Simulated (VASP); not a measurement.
Set up this calculation in VASP 6.6.1, as the native input.

```
Task                   : single point
Functional             : PBE
Potentials or basis    : VASP PAW PBE potentials, release 64 (Br, S, Na_pv)
Cutoff                 : 520 eV
k mesh                 : 6 × 6 × 6
Occupations            : gaussian, width 0.01 eV
Spin                   : no spin polarisation
Dipole correction      : no
Further INCAR settings : ALGO = Normal; EDIFF = 1e-06; NBANDS = 25
```

The structure of Na3SBr lies in POSCAR:

```
Na3SBr
1.0
    5.2163600203      0.0000000000      0.0000000000
    0.0000000000      5.2163600203      0.0000000000
    0.0000000000      0.0000000000      5.2163600203
Br S Na
1 1 3
Direct
    0.0000000000      0.0000000000      0.0000000000
    0.5000000000      0.5000000000      0.5000000000
    0.5000000000      0.5000000000      0.0000000000
    0.5000000000      0.0000000000      0.5000000000
    0.0000000000      0.5000000000      0.5000000000
```

These files were run (other wordings do the same):

INCAR

```
PREC = Accurate ; ENCUT = 520
EDIFF = 1E-6 ; ISMEAR = 0
SIGMA = 0.01 ; LREAL = False
LASPH = True ; NELM = 100
ALGO = Normal ; ISIF = 2
LWAVE = False ; LCHARG = True
GGA = PE ; LELF = True
LVHAR = True ; NBANDS = 25
```

KPOINTS

```
Automatic mesh
0
Gamma
  6 6 6
```

Potentials or basis: VASP PAW PBE potentials, release 64 (Br, S, Na_pv).

Command:

```console
$ cat potpaw_PBE.64/Br/POTCAR potpaw_PBE.64/S/POTCAR potpaw_PBE.64/Na_pv/POTCAR > POTCAR
$ mpirun -np 1 vasp_std > vasp.out
```

Results of the run:

* Pressure: 0.5 GPa
* Band gap on the k mesh: 2.56 eV

It took 74 s on 1 thread of AMD EPYC (Zen 3) (shared host), peak memory 0.23 GiB.
